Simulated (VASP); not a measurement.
Wanted: the native input for a VASP 6.6.1 run.

```
Task                   : single point
Functional             : PBE
Potentials or basis    : VASP PAW PBE potentials, release 64 (La, F)
Cutoff                 : 520 eV
k mesh                 : 10 × 10 × 6
Occupations            : gaussian, width 0.05 eV
Spin                   : no spin polarisation
Dipole correction      : no
Further INCAR settings : ALGO = Normal; EDIFF = 1e-06; NBANDS = 20
```

The structure of LaF2 lies in POSCAR:

```
LaF2
1.0
    3.6514084480     -0.0182570422      0.0000000000
   -1.8415152864      3.1713409967      0.0000000000
    0.0000000000      0.0000000000      5.6027531424
La F
1 2
Direct
    0.0000000000      0.0000000000      0.0000000000
    0.3333333333      0.6666666667      0.2401196039
    0.6666666667      0.3333333333      0.7598803961
```

One way to write it, as run:

INCAR

```
SYSTEM = LaF2
PREC = Accurate ; ENCUT = 520
EDIFF = 1E-6 ; ISMEAR = 0
SIGMA = 0.05 ; LREAL = .False.
LASPH = .True. ; NELM = 60
ALGO = Normal ; ISIF = 2
LWAVE = .False. ; LCHARG = .True.
GGA = PE ; LELF = .True.
LVHAR = .True. ; NBANDS = 20
```

KPOINTS

```
Automatic mesh
0
Gamma
  10 10 6
  0 0 0
```

Potentials or basis: VASP PAW PBE potentials, release 64 (La, F).

Command:

```console
$ cat potpaw_PBE.64/La/POTCAR potpaw_PBE.64/F/POTCAR > POTCAR
$ mpirun -np 1 vasp_std > vasp.out
```

It gave:

The pressure is -0.2 GPa. The largest force is 0.024 eV/Å and the band gap on the k mesh is zero (an odd number of electrons rules out a gap without spin polarisation).

Caveat: spin-orbit coupling is left out, which moves the levels of the heavy elements; an odd number of electrons without spin polarisation forces a metal; a magnetic or distorted state may lie lower.

Wall time 3.9 min on 1 thread of Intel Xeon 8259CL, with other jobs on the host, peak memory 0.51 GiB.
